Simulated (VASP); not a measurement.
# ErO (F-43m) in VASP: further runs, part 2 of 2

VASP 6.6.1. The steps go on from the part before.

**3. Single point, LDA**

File INCAR:

```
SYSTEM = ErO
PREC     = Accurate       ! precision mode
ENCUT    = 600            ! plane-wave cutoff, eV
EDIFF    = 1E-6           ! SCF threshold, eV
ISMEAR   = 0              ! smearing method
SIGMA    = 0.05           ! smearing width, eV
LREAL    = .False.        ! projectors in reciprocal space
LASPH    = .True.         ! aspherical terms in the spheres
NELM     = 200            ! most SCF steps
ALGO     = Normal         ! electronic algorithm
ISIF     = 2              ! what is computed and relaxed
LWAVE    = .False.        ! write WAVECAR
LCHARG   = .True.         ! write CHGCAR
GGA      = CA             ! functional
LELF     = .True.         ! ELF
LVHAR    = .True.       
NBANDS   = 21             ! bands
GGA_COMPAT= .False.      
LMAXMIX  = 6              ! l up to which the mixer works
```

File KPOINTS:

```
Automatic mesh
0
Gamma
  7 7 7
  0 0 0
```

File POSCAR:

```
ErO
1.0
    0.0000000000      2.5020698400      2.5020698400
    2.5020698400      0.0000000000      2.5020698400
    2.5020698400      2.5020698400      0.0000000000
Er O
1 1
Direct
    0.0000000000      0.0000000000      0.0000000000
    0.2500000000      0.2500000000      0.2500000000
```

Potentials or basis: VASP PAW PBE potentials, release 64 (Er, O).

The run is started by

```
> cat potpaw_PBE.64/Er/POTCAR potpaw_PBE.64/O/POTCAR > POTCAR
> mpirun -np 1 vasp_std > vasp.out
```

OUTCAR:

```text
SYSTEM = ErO
   PREC = Accurate
   ENCUT = 600
   EDIFF = 1E-6
   ISMEAR = 0
   LREAL = .False.
   LASPH = .True.
   NELM = 200
   ISIF = 2
   GGA = CA

 ion  position               nearest neighbor table
   1  0.000  0.000  0.000-   2 2.17   2 2.17   2 2.17   2 2.17
   2  0.250  0.250  0.250-   1 2.17   1 2.17   1 2.17   1 2.17

  LATTYP: Found a face centered cubic cell.
 ALAT       =     5.0041396800

  Lattice vectors:

 A1 = (   0.0000000000,   2.5020698400,   2.5020698400)
[... 658 lines left out ...]

------------------------ aborting loop because EDIFF is reached ----------------------------------------

  FORCE on cell =-STRESS in cart. coord.  units (eV):
  Direction    XX          YY          ZZ          XY          YZ          ZX
  --------------------------------------------------------------------------------------
  -------------------------------------------------------------------------------------
  Total        1.2188569      1.2188569      1.2188569      0.0000000      0.0000000      0.0000000
  in kB       62.3354387     62.3354387     62.3354387      0.0000000      0.0000000      0.0000000
  external PRESSURE =      62.3354387 kB  Pullay stress =       0.0000000 kB

 VOLUME and BASIS-vectors are now :
 -----------------------------------------------------------------------------
  energy-cutoff  :      600.00
  volume of cell :       31.33
      direct lattice vectors                 reciprocal lattice vectors
     0.000000000  2.502069840  2.502069840    -0.199834550  0.199834550  0.199834550
     2.502069840  0.000000000  2.502069840     0.199834550 -0.199834550  0.199834550
     2.502069840  2.502069840  0.000000000     0.199834550  0.199834550 -0.199834550

 POSITION                                       TOTAL-FORCE (eV/Angst)
 -----------------------------------------------------------------------------------
      0.00000      0.00000      0.00000         0.000000      0.000000      0.000000
      1.25103      1.25103      1.25103        -0.000000     -0.000000     -0.000000
 -----------------------------------------------------------------------------------
    total drift:                               -0.000000     -0.000000     -0.000000

  FREE ENERGIE OF THE ION-ELECTRON SYSTEM (eV)
  ---------------------------------------------------
  free  energy   TOTEN  =       -16.1976792820 eV

  energy  without entropy=      -16.1568713884  energy(sigma->0) =      -16.17727534
```

Run time: 68 s. Hardware: 1 thread of Intel Xeon 8481C, shared host; peak memory 0.16 GiB.

What came out:

```yaml
Free_energy: -16.1977 eV
Pressure: 6.2 GPa
Band_gap_on_the_k_mesh: zero (bands 14 and 15 overlap by 0.09 eV)
```

Caveat: the cell stands under pressure; the PAW data sets were made with another functional, which shifts forces and pressure a little; spin-orbit coupling is left out, which moves the levels of the heavy elements; the run has no spin polarisation; semilocal functionals describe open f shells poorly, which spoils levels, moments and volumes.

**4. Single point, LDA, collinear spin, ferromagnetic start**

File INCAR:

```
PREC = Accurate
ENCUT = 600
EDIFF = 1E-6
ISMEAR = 0
SIGMA = 0.05
LREAL = F
LASPH = T
NELM = 200
ALGO = Normal
ISIF = 2
LWAVE = F
LCHARG = T
ISPIN = 2
MAGMOM = 2.25 0
LORBIT = 11
NUPDOWN = 2.25
LMAXMIX = 6
GGA = CA
LELF = T
LVHAR = T
NBANDS = 25
GGA_COMPAT = F
```

File KPOINTS:

```
regular mesh
0
Gamma
  7 7 7
```

POSCAR is that of step 3.

The run is started by

```
> cat potpaw_PBE.64/Er/POTCAR potpaw_PBE.64/O/POTCAR > POTCAR
> mpirun -np 1 vasp_std > vasp.out
```

Wall time 82 s (1 thread of Intel Xeon 8481C, shared host); peak memory 0.18 GiB.

The run converged. Its results:

```yaml
Free_energy: -16.9305 eV
Pressure: 7.4 GPa
Net_moment: 2.25 μB per cell
Site_moments: Er +2.29; O +0.01 μB
Valence_electrons_inside_the_program's_atomic_spheres: Er 19.85; O 5.04
```

Caveat: the magnetic or orbital state may not be the lowest; the cell stands under pressure; the PAW data sets were made with another functional, which shifts forces and pressure a little; spin-orbit coupling is left out, which moves the levels of the heavy elements; the total moment is fixed, so each spin has its own Fermi level and the state may be an excited one; semilocal functionals describe open f shells poorly, which spoils levels, moments and volumes. The state reached can hang on the start; a lower one may exist.

**5. Overview**

```csv
spin,fixed moment (μB),pressure (GPa),moment (μB)
"collinear, ferromagnetic start",1.5,7.1,1.50
off,-,6.2,-
"collinear, ferromagnetic start",2.25,7.4,2.25
```

Alike in all rows: task single point; level LDA; potentials or basis VASP PAW PBE potentials, release 64 (Er, O); cell as given; k mesh 7 × 7 × 7; cutoff (eV) 600; smearing gaussian 0.05 eV.

Caveats: the cell stands under pressure; the PAW data sets were made with another functional, which shifts forces and pressure a little; spin-orbit coupling is left out, which moves the levels of the heavy elements; semilocal functionals describe open f shells poorly, which spoils levels, moments and volumes; the magnetic or orbital state may not be the lowest (at least some runs); the total moment is fixed, so each spin has its own Fermi level and the state may be an excited one (at least some runs).

Absolute energies hang on the potentials; compare differences alone.
